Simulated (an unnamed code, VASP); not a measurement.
## NaCa2H2: VASP beside the unnamed code

The input INCAR:

```
PREC = Accurate
ENCUT = 600
EDIFF = 1E-6
ISMEAR = 0
SIGMA = 0.1
LREAL = F
LASPH = T
NELM = 80
ALGO = Normal
ISIF = 3
LWAVE = F
LCHARG = F
GGA = PE
IBRION = 2
NSW = 100
EDIFFG = -0.01
```

KPOINTS

```
Automatic mesh
0
Gamma
  6 6 10
```

POSCAR

```
NaCa2H2
1.0
    6.4440868484      0.0000000000      0.0000000000
   -3.2220434242      5.5807429149      0.0000000000
    0.0000000000      0.0000000000      4.1987407942
Na Ca H
1 2 2
Direct
    0.0000000000      0.0000000000      0.5000000000
    0.3333333333      0.6666666667      0.0000000000
    0.6666666667      0.3333333333      0.0000000000
    0.3333333333      0.6666666667      0.5000000000
    0.6666666667      0.3333333333      0.5000000000
```

Input for the unnamed code:

```yaml
crystal:
  lattice:
    - [6.4440868484, 0.0, 0.0]
    - [-3.2220434242, 5.5807429149, 0.0]
    - [0.0, 0.0, 4.1987407942]
  atoms:
    - { symbol: Na, position: [0.0, 0.0, 0.5] }
    - { symbol: Ca, position: [0.3333333333, 0.6666666667, 0.0] }
    - { symbol: Ca, position: [0.6666666667, 0.3333333333, 0.0] }
    - { symbol: H, position: [0.3333333333, 0.6666666667, 0.5] }
    - { symbol: H, position: [0.6666666667, 0.3333333333, 0.5] }
basis:
  ecutwfc: 420
kpoints:
  mp_grid: { grid: [6, 6, 10] }
hamiltonian:
  xc: pbe
scf:
  occupations: { method: gaussian, width: 0.1 }
output:
  forces: true
  stress: true
  eigenvalues: true
relax:
  adjacent_minimum: "off"
  f_tol: 0.01
  max_steps: 80
  cell: { stress_tol: 0.05 }
```

Alike in both runs: task relaxation of cell and atoms; functional PBE; k mesh 6 × 6 × 10; occupations gaussian, width 0.1 eV; no spin polarisation.

```csv
,VASP,unnamed code
version,VASP 6.6.1,unnamed code
potentials or method,"VASP PAW PBE potentials, release 64 (Na_pv, Ca_sv, H)","scalar-relativistic, plane waves, PAW"
plane-wave cutoff (eV),600,420
valence electrons in the cell,29,31
```

|  | VASP | unnamed code | unnamed code less VASP |
| --- | --- | --- | --- |
| gap on the k mesh at the Fermi level, each at its own relaxed structure (eV) | none | none | - |
| relaxed volume (Å³/atom) | 30.87 | 30.87 | -0.003 |
| relaxed length of the cell vector where the two differ most in proportion (Å) | 4.194 | 4.191 | -0.0025 |

A gap of «none» marks a metal or a gap that the smearing closes. VASP's potentials hold 29 valence electrons a cell and the unnamed code's 31, so a difference there can come from the potentials and not from the codes.

Time and hardware:

- unnamed code: 56 s of wall time on 1 thread of an Intel Xeon at 2.5 GHz (Skylake/Cascade Lake), started by `dft run input.yaml --threads 1 --pin off --max-ram 2560MiB --backend cpu --events-out ev --progress --plain --runs-dir out`.

Each run was timed once on a host shared with other jobs, which can slow it. The unnamed code's time covers its whole relaxation, of 4 steps. The unnamed code was a development build.
